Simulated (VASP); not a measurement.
## Al2GaP3: relaxation of cell and atoms with PBE

Crystal: Al2GaP3.

```
Al Ga P
1.0
     3.98977    0.00000    0.00000
    -1.99488    3.45524    0.00000
     0.00000    0.00000    8.84913
Al Ga P
2 1 3
Direct
  0.33333 0.66667 0.00000
  0.66667 0.33333 0.00000
  0.00000 0.00000 0.50000
  0.00000 0.00000 0.30837
  0.00000 0.00000 0.69163
  0.00000 0.00000 0.00000
```

The cell was generated, and may not be a known phase.

```
Program                : VASP 6.6.1
Task                   : relaxation of cell and atoms
Functional             : PBE
Potentials or basis    : VASP PAW PBE potentials, release 64 (Al, Ga_d, P)
Cutoff                 : 500 eV
k mesh                 : 5 × 5 × 2
Occupations            : gaussian, width 0.2 eV
Spin                   : no spin polarisation
Dipole correction      : no
Further INCAR settings : ALGO = Normal; EDIFF = 1e-07; IBRION = 2; EDIFFG = -0.08; NSW = 36; ISIF = 3
```

```
Relaxed volume                        : 28.45 Å³/atom
Relaxed cell                          : a = 4.563 Å, b = 4.563 Å, c = 9.469 Å, α = 90.00°, β = 90.00°, γ = 120.00°
Space group after relaxing (to 0.1 Å) : P6/mmm (No. 191)
Energy gained by relaxing             : 1615.6 meV/atom
Ionic steps                           : 18
Pressure after relaxing               : 0.0 GPa
Largest force after relaxing          : 0.007 eV/Å
Band gap on the k mesh                : zero (bands 17 and 18 overlap by 0.71 eV)
```

Forces on the atoms (eV/Å):
```
Al   0.000  0.000  0.000
Al   0.000  0.000  0.000
Ga   0.000  0.000  0.000
P    0.000  0.000  0.007
P    0.000  0.000 -0.007
P    0.000  0.000  0.000
```

Step by step:
```tsv
step	energy change (eV)	largest force (eV/Å)	pressure (GPa)	volume (Å³)
1	0.0000	19.8718	41.95	121.99
2	-6.0418	1.6421	-3.75	235.50
3	-6.1606	1.5555	-3.58	227.88
4	-6.2775	1.4787	-3.41	220.87
5	-7.5902	0.7860	-0.29	167.50
6	-7.9941	0.9141	5.99	143.80
7	-8.0162	0.7035	3.98	148.76
8	-8.0190	0.7778	4.83	146.51
9	-9.4015	1.0251	0.79	163.21
10	-9.5094	0.9880	0.14	172.20
11	-9.5214	1.0571	0.25	170.08
12	-9.6168	0.7037	-0.42	173.01
13	-9.6622	0.2726	-0.98	176.35
14	-9.6637	0.1852	-1.06	177.05
15	-9.6910	0.0153	-0.12	171.82
16	-9.6918	0.0549	0.07	170.88
17	-9.6925	0.0303	-0.07	170.58
18	-9.6936	0.0066	-0.01	170.71
```

Final structure:
```yaml
crystal:
  lattice:
    - [4.56254, 0.00000, 0.00000]
    - [-2.28127, 3.95128, 0.00000]
    - [0.00000, 0.00000, 9.46934]
  atoms:
    - { symbol: Al, position: [0.33333, 0.66667, 0.00000] }
    - { symbol: Al, position: [0.66667, 0.33333, 0.00000] }
    - { symbol: Ga, position: [0.00000, 0.00000, 0.50000] }
    - { symbol: P, position: [0.00000, 0.00000, 0.23343] }
    - { symbol: P, position: [0.00000, 0.00000, 0.76657] }
    - { symbol: P, position: [0.00000, 0.00000, 0.00000] }
```

Levels at points of the mesh, in eV from the Fermi level:
| k point | band 15 | band 16 | band 17 | band 18 | band 19 | band 20 |
| --- | --- | --- | --- | --- | --- | --- |
| (0.00, 0.00, 0.00) | -0.80 | -0.38 | -0.38 | 0.61 | 0.61 | 0.84 |
| (0.00, 0.00, 0.50) | -0.80 | -0.54 | -0.54 | -0.52 | 0.84 | 0.98 |

Run time: 6.4 min on 1 thread of Intel Xeon 8481C, with other jobs on the host, peak memory 0.25 GiB.

Caveat: the k points lie up to 0.33 Å⁻¹ apart in the final cell, too coarse for converged energies and pressures of a metal; the volume moved by over 15 % at a fixed basis, so the end points are rough; semilocal functionals underestimate gaps, and a narrow one can read as zero.
